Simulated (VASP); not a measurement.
# N (Fd-3m) in VASP: a series of runs

Runs on N. Level: PBE. Tasks: single point.

Everything below comes from runs of VASP 6.6.1. Logs are shortened: lines on timing, memory, paths and dates and some standing lists are left out, and cuts for length are marked.

## (1) The cell of the first run

Symmetry: Fd-3m, No. 227, cubic system. The conventional cell has a = 4.113 Å, b = 4.113 Å, c = 4.113 Å, α = 90.00°, β = 90.00°, γ = 90.00°. Within 2.4 Å of N (site symmetry -43m) lie 4 N at 1.78 Å.

## (2) Single point, PBE (8.70 Å³/atom)

Input file INCAR:

```
SYSTEM = N
PREC = Accurate ; ENCUT = 520
EDIFF = 1E-6 ; ISMEAR = -1
SIGMA = 0.08 ; LREAL = .FALSE.
LASPH = .TRUE. ; NELM = 60
ALGO = Normal ; ISIF = 2
LWAVE = .FALSE. ; LCHARG = .FALSE.
GGA = PE ; NBANDS = 12
```

Input file KPOINTS:

```
regular mesh
0
G
  13 13 13
  0 0 0
```

Input file POSCAR:

```
N
1.0
    0.0000000000      2.0566024043      2.0566024043
    2.0566024043      0.0000000000      2.0566024043
    2.0566024043      2.0566024043      0.0000000000
N
2
Direct
    0.0000000000      0.0000000000      0.0000000000
    0.2500000000      0.2500000000      0.2500000000
```

Potentials or basis: VASP PAW PBE potentials, release 64 (N).

Started as:

```console
$ cat potpaw_PBE.64/N/POTCAR > POTCAR
$ mpirun -np 1 vasp_std > vasp.out
```

OUTCAR:

```text
SYSTEM = N
   PREC = Accurate
   ENCUT = 520
   EDIFF = 1E-6
   ISMEAR = -1
   LREAL = .FALSE.
   LASPH = .TRUE.
   NELM = 60
   ISIF = 2
   GGA = PE

 ion  position               nearest neighbor table
   1  0.000  0.000  0.000-
   2  0.250  0.250  0.250-

  LATTYP: Found a face centered cubic cell.
 ALAT       =     4.1132048086

  Lattice vectors:

 A1 = (   0.0000000000,   2.0566024043,   2.0566024043)
 A2 = (   2.0566024043,   0.0000000000,   2.0566024043)
 A3 = (   2.0566024043,   2.0566024043,   0.0000000000)

Analysis of symmetry for initial positions (statically):
=====================================================================
 Subroutine PRICEL returns:
 Original cell was already a primitive cell.

 Routine SETGRP: Setting up the symmetry group for a
 face centered cubic supercell.

 Subroutine GETGRP returns: Found 48 space group operations
 (whereof 24 operations were pure point group operations)
 out of a pool of 48 trial point group operations.

The static configuration has the point symmetry T_d .
 The point group associated with its full space group is O_h .

Analysis of symmetry for dynamics (positions and initial velocities):
=====================================================================
 Subroutine PRICEL returns:
 Original cell was already a primitive cell.

 Routine SETGRP: Setting up the symmetry group for a
 face centered cubic supercell.

 Subroutine GETGRP returns: Found 48 space group operations
 (whereof 24 operations were pure point group operations)
 out of a pool of 48 trial point group operations.

The dynamic configuration has the point symmetry T_d .
 The point group associated with its full space group is O_h .

 Subroutine INISYM returns: Found 48 space group operations
 (whereof 24 operations are pure point group operations),
 and found     1 'primitive' translations

----------------------------------------------------------------------------------------

                                     Primitive cell

  volume of cell :      17.3973

  direct lattice vectors                    reciprocal lattice vectors
     0.000000000  2.056602404  2.056602404    -0.243119428  0.243119428  0.243119428
     2.056602404  0.000000000  2.056602404     0.243119428 -0.243119428  0.243119428
     2.056602404  2.056602404  0.000000000     0.243119428  0.243119428 -0.243119428

  length of vectors
     2.908475013  2.908475013  2.908475013     0.421095201  0.421095201  0.421095201

  position of ions in fractional coordinates (direct lattice)
     0.000000000  0.000000000  0.000000000
     0.250000000  0.250000000  0.250000000

  ion indices of the primitive-cell ions
   primitive index   ion index
                 1           1
                 2           2

----------------------------------------------------------------------------------------

 KPOINTS: regular mesh

Automatic generation of k-mesh.
 Grid dimensions read from file:
 generate k-points for:   13   13   13

 Generating k-lattice:

  Cartesian coordinates                     Fractional coordinates (reciprocal lattice)
    -0.018701494  0.018701494  0.018701494     0.076923077  0.000000000  0.000000000
     0.018701494 -0.018701494  0.018701494     0.000000000  0.076923077  0.000000000
     0.018701494  0.018701494 -0.018701494     0.000000000  0.000000000  0.076923077

  Length of vectors
     0.032391939  0.032391939  0.032391939

  Shift w.r.t. Gamma in fractional coordinates (k-lattice)
     0.000000000  0.000000000  0.000000000

 Subroutine IBZKPT returns following result:
 ===========================================

 Found     84 irreducible k-points:

 Following reciprocal coordinates:
            Coordinates               Weight
  0.000000  0.000000  0.000000      1.000000
  0.076923  0.000000  0.000000      8.000000
  0.153846  0.000000  0.000000      8.000000
  0.230769  0.000000  0.000000      8.000000
  0.307692  0.000000  0.000000      8.000000
  0.384615  0.000000  0.000000      8.000000
[... 16 lines left out ...]
  0.384615  0.153846  0.000000     24.000000
  0.461538  0.153846  0.000000     24.000000
 [... further k-points ...]
   k-points           NKPTS =     84   k-points in BZ     NKDIM =     84   number of bands    NBANDS=     12
   number of dos      NEDOS =    301   number of ions     NIONS =      2
   total plane-waves  NPLWV =  13824
   dimension x,y,z NGX =    24 NGY =   24 NGZ =   24
   dimension x,y,z NGXF=    48 NGYF=   48 NGZF=   48
   ions per type =               2
   NGX,Y,Z   is equivalent  to a cutoff of  13.72, 13.72, 13.72 a.u.
   NGXF,Y,Z  is equivalent  to a cutoff of  27.44, 27.44, 27.44 a.u.
 SYSTEM =  N
   PREC   = accura    normal or accurate (medium, high low for compatibility)
   ISTART =      0    job   : 0-new  1-cont  2-samecut
   ICHARG =      2    charge: 1-file 2-atom 10-const
   ISPIN  =      1    spin polarized calculation?
   LNONCOLLINEAR =      F non collinear calculations
   LSORBIT =      F    spin-orbit coupling
   LASPH  =      T    aspherical Exc in radial PAW
   ENCUT  =  520.0 eV  38.22 Ry    6.18 a.u.   5.41  5.41  5.41*2*pi/ulx,y,z
   NELM   =     60;   NELMIN=  2; NELMDL= -5     # of ELM steps
   EDIFF  = 0.1E-05   stopping-criterion for ELM
   LREAL  =      F    real-space projection
   EDIFFG = 0.1E-04   stopping-criterion for IOM
   NSW    =      0    number of steps for IOM
   IBRION =     -1    ionic relax: 0-MD 1-quasi-New 2-CG
   NFREE  =      0    steps in history (QN), initial steepest desc. (CG)
   ISIF   =      2    stress and relaxation
   ISYM   =      2    0-nonsym 1-usesym 2-fastsym
   POTIM  = 0.5000    time-step for ionic-motion
   TEBEG  =    0.0;   TEEND  =   0.0 temperature during run
   PSTRESS=    0.0 pullay stress
   NELECT =      10.0000    total number of electrons
   NUPDOWN=      -1.0000    fix difference up-down
   EMIN   =  10.00;   EMAX   =-10.00  energy-range for DOS
   EFERMI =   0.00;   METHOD = LEGACY
   ISMEAR =    -1;   SIGMA  =   0.08  broadening in eV -4-tet -1-fermi 0-gaus
   EFERMI_NEDOS =   21; number of points for ismear=-14 and -15
   IALGO  =     38    algorithm
   IMIX   =      4    mixing-type and parameters
     AMIX     =   0.40;   BMIX     =  1.00
     AMIX_MAG =   1.60;   BMIX_MAG =  1.00
  volume/ion in A,a.u.               =       8.70        58.70
  Fermi-wavevector in a.u.,A,eV,Ry     =   1.361177  2.572251 25.208900  1.852802
  Thomas-Fermi vector in A             =   2.487775
   LORBIT       =      0    0 simple, 1 ext, 2 COOP (PROOUT), +10 PAW based schemes
   GGA     = PE    functional components
   LHFCALC =     F    Hartree Fock is set to
   AEXX    =    0.0000 exact exchange contribution
   IVDW    =     0    specifies the selected vdW correction
   LEPSILON=     F    determine dielectric tensor
   LRPA    =     F    only Hartree local field effects (RPA)
 non-spin polarized calculation
  energy-cutoff  :      520.00
  volume of cell :       17.40
 maximum number of plane-waves:       487
 NGX is ok and might be reduce to    24
   NGX = 11   NGY = 11   NGZ = 11

 number of electron      10.0000001 magnetization

 Free energy of the ion-electron system (eV)
  ---------------------------------------------------
  ext. energy  EPLUGINS =         0.00000000
  ---------------------------------------------------
  free energy    TOTEN  =       -10.39177963 eV

  energy without entropy =      -10.38141733  energy(sigma->0) =      -10.38659848

 E-fermi :   5.0459     XC(G=0): -11.2527

 val. band max:        5.0140211511   @ k =   0.2308   0.1538   0.0000
 cond. band min:       5.0460694144   @ k =   0.3077   0.2308   0.0769
 fundamental gap:      0.0320482633
 Fermi energy:         5.0458553283

 k-point     1 :       0.0000    0.0000    0.0000
  band No.  band energies     occupation
      1     -16.1330      2.00000
      2      -0.6180      2.00000
      3       1.1810      2.00000
      4       1.1810      2.00000
      5       1.1810      2.00000
      6       5.4670      0.01029
      7       5.4670      0.01029
      8       5.4670      0.01029
      9      16.0896      0.00000
     10      27.5226      0.00000
     11      27.5226      0.00000
     12      27.8293      0.00000

 k-point     2 :       0.0769    0.0000    0.0000
  band No.  band energies     occupation
      1     -16.0268      2.00000
      2      -1.4587      2.00000
      3       1.0557      2.00000
      4       1.0557      2.00000
      5       1.6374      2.00000
      6       5.6240      0.00145
      7       5.6240      0.00145
      8       5.6791      0.00073
      9      16.3110      0.00000
     10      26.0387      0.00000
     11      26.0387      0.00000
     12      27.0292      0.00000

 k-point     3 :       0.1538    0.0000    0.0000
  band No.  band energies     occupation
      1     -15.7118      2.00000
      2      -2.9772      2.00000
      3       0.7495      2.00000
      4       0.7495      2.00000
      5       2.0340      2.00000
      6       6.0118      0.00001
      7       6.0118      0.00001
      8       6.3478      0.00000
      9      16.8631      0.00000
     10      24.8859      0.00000
     11      24.8859      0.00000
     12      25.6558      0.00000
[... 286 lines left out ...]
 k-point    23 :       0.3846    0.1538    0.0000
  band No.  band energies     occupation
      1     -13.9327      2.00000
      2      -6.9526      2.00000
      3      -1.3638      2.00000
      4      -0.7630      2.00000
      5       3.5900      2.00000
      6       6.1962      0.00000
      7       7.9663      0.00000
      8       8.8112      0.00000
      9      18.3393      0.00000
     10      19.8682      0.00000
     11      26.1144      0.00000
     12      26.5866      0.00000

 k-point    24 :       0.4615    0.1538    0.0000
  band No.  band energies     occupation
      1     -13.2261      2.00000
      2      -8.0981      2.00000
      3      -1.7861      2.00000
      4      -0.8141      2.00000
      5       3.4689      2.00000
      6       6.7934      0.00000
      7       8.0439      0.00000
      8       9.3780      0.00000
      9      18.3784      0.00000
     10      19.9131      0.00000
     11      25.5057      0.00000
     12      26.1972      0.00000

 [... further k-points ...]

------------------------ aborting loop because EDIFF is reached ----------------------------------------

  FORCE on cell =-STRESS in cart. coord.  units (eV):
  Direction    XX          YY          ZZ          XY          YZ          ZX
  --------------------------------------------------------------------------------------
  -------------------------------------------------------------------------------------
  Total        0.9492904      0.9492904      0.9492904      0.0000000      0.0000000      0.0000000
  in kB       87.4235924     87.4235924     87.4235924      0.0000000      0.0000000      0.0000000
  external PRESSURE =      87.4235924 kB  Pullay stress =       0.0000000 kB

 VOLUME and BASIS-vectors are now :
 -----------------------------------------------------------------------------
  energy-cutoff  :      520.00
  volume of cell :       17.40
      direct lattice vectors                 reciprocal lattice vectors
     0.000000000  2.056602404  2.056602404    -0.243119428  0.243119428  0.243119428
     2.056602404  0.000000000  2.056602404     0.243119428 -0.243119428  0.243119428
     2.056602404  2.056602404  0.000000000     0.243119428  0.243119428 -0.243119428

 POSITION                                       TOTAL-FORCE (eV/Angst)
 -----------------------------------------------------------------------------------
      0.00000      0.00000      0.00000         0.000000      0.000000     -0.000000
      1.02830      1.02830      1.02830        -0.000000     -0.000000      0.000000
 -----------------------------------------------------------------------------------
    total drift:                               -0.000000      0.000000      0.000000

  FREE ENERGIE OF THE ION-ELECTRON SYSTEM (eV)
  ---------------------------------------------------
  free  energy   TOTEN  =       -10.3917796296 eV

  energy  without entropy=      -10.3814173285  energy(sigma->0) =      -10.38659848
```

Run time: 14 s. Hardware: 1 thread of Intel Xeon Platinum 8375C at 2.90GHz (Ice Lake), shared host; peak memory 0.13 GiB.

Results:

```yaml
Free_energy: -10.3918 eV
Pressure: 8.7 GPa
Band_gap_on_the_k_mesh: zero (bands 5 and 6 overlap by 1.46 eV)
```

Caveat: the cell stands under pressure.

## (3) Single point, PBE (8.93 Å³/atom)

This run uses another cell than the first one, of 8.93 Å³/atom.

INCAR is that of step 2.

KPOINTS is that of step 2.

Input file POSCAR:

```
N
1.0
    0.0000000000      2.0744868012      2.0744868012
    2.0744868012      0.0000000000      2.0744868012
    2.0744868012      2.0744868012      0.0000000000
N
2
Direct
    0.0000000000      0.0000000000      0.0000000000
    0.2500000000      0.2500000000      0.2500000000
```

Potentials or basis: VASP PAW PBE potentials, release 64 (N).

Started as:

```console
$ cat potpaw_PBE.64/N/POTCAR > POTCAR
$ mpirun -np 1 vasp_std > vasp.out
```

Run time: 13 s. Hardware: 1 thread of Intel Xeon Platinum 8375C at 2.90GHz (Ice Lake), shared host; peak memory 0.13 GiB.

Results (log left out):

```yaml
Free_energy: -10.4107 eV
Pressure: 4.1 GPa
Band_gap_on_the_k_mesh: zero (bands 5 and 6 overlap by 1.38 eV)
```

Levels at points of the mesh, in eV from the Fermi level:
| k point | band 2 | band 3 | band 4 | band 5 | band 6 | band 7 | band 8 | band 9 |
| --- | --- | --- | --- | --- | --- | --- | --- | --- |
| (0.00, 0.00, 0.00) | -5.86 | -3.73 | -3.73 | -3.73 | 0.47 | 0.47 | 0.47 | 10.95 |

Caveat: the cell stands under pressure.

The gap in the log of VASP goes by the Fermi energy; the results here count the filled bands.